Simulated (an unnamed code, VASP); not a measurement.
**MnS in VASP and in the unnamed code**

```
Mn S
1.0
     0.00000    2.47346    2.47346
     2.47346    0.00000    2.47346
     2.47346    2.47346    0.00000
Mn S
1 1
Direct
  0.00000 0.00000 0.00000
  0.75000 0.75000 0.75000
```

Alike in both runs: functional r2SCAN; k mesh 9 × 9 × 9; occupations fermi-dirac, width 0.05 eV; collinear spin; Hubbard terms Mn d U = 5.0 eV.

|  | VASP | unnamed code |
| --- | --- | --- |
| version | VASP 6.6.1 | unnamed code |
| potentials or method | VASP PAW PBE potentials, release 64 (Mn_pv, S) | unnamed-code PAW |
| plane-wave cutoff (eV) | 520 | 500 |
| valence electrons in the cell | 19 | 21 |
| task | single point | band structure |

```csv
,VASP,unnamed code,unnamed code less VASP
gap on the k mesh at the Fermi level (eV),none,none,-
net moment per atom (μB),2.44,2.46,+0.017
size of the moment on the site where the two differ most (μB),4.48,4.01,-0.471
```

VASP's potentials were made for PBE, not for r2SCAN. Site moments also hang on the region over which each program counts them. The programs project onto different local orbitals, so the same U acts differently, and such runs can settle in different states. A gap of «none» marks a metal or a gap that the smearing closes. VASP's potentials hold 19 valence electrons a cell and the unnamed code's 21, so a difference there can come from the potentials and not from the codes.

Noted on the unnamed code's run: the magnetic or orbital state may not be the lowest.

How long it took:

- unnamed code: 5.8 s of wall time on 2 threads of an AMD EPYC 9R45 (Zen 5), started by `dft run input.yaml --threads 2 --pin off --max-ram 5632MiB --backend cpu --events-out ev --progress --plain --runs-dir out`.

Each run was timed once on a shared host, so it is rough. A run may also have computed things that aren't shown. The unnamed code was a development build.
